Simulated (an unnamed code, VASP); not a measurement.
**One calculation of Pd, two programs**

```xyz
1
Lattice="0.0000 1.9531 1.9531 1.9531 0.0000 1.9531 1.9531 1.9531 0.0000" Properties=species:S:1:pos:R:3 pbc="T T T"
Pd    0.0000    0.0000    0.0000
```

Alike in both runs: task single point; functional HSE06; k mesh 10 × 10 × 10; occupations gaussian, width 0.05 eV; no spin polarisation.

|  | VASP | unnamed code |
| --- | --- | --- |
| version | VASP 6.6.1 | unnamed code |
| potentials or method | VASP PAW PBE potentials, release 64 (Pd) | scalar-relativistic, plane waves, PAW |
| plane-wave cutoff (eV) | 520 | 600 |
| valence electrons in the cell | 10 | 18 |

```csv
,VASP,unnamed code,unnamed code less VASP
pressure (GPa),0.5,0.0,-0.51
```

VASP's potentials hold 10 valence electrons a cell and the unnamed code's 18, so a difference there can come from the potentials and not from the codes. The unnamed code's warnings: filled band counts differ across k points, stress exchange threshold loose, stress scf threshold loose.
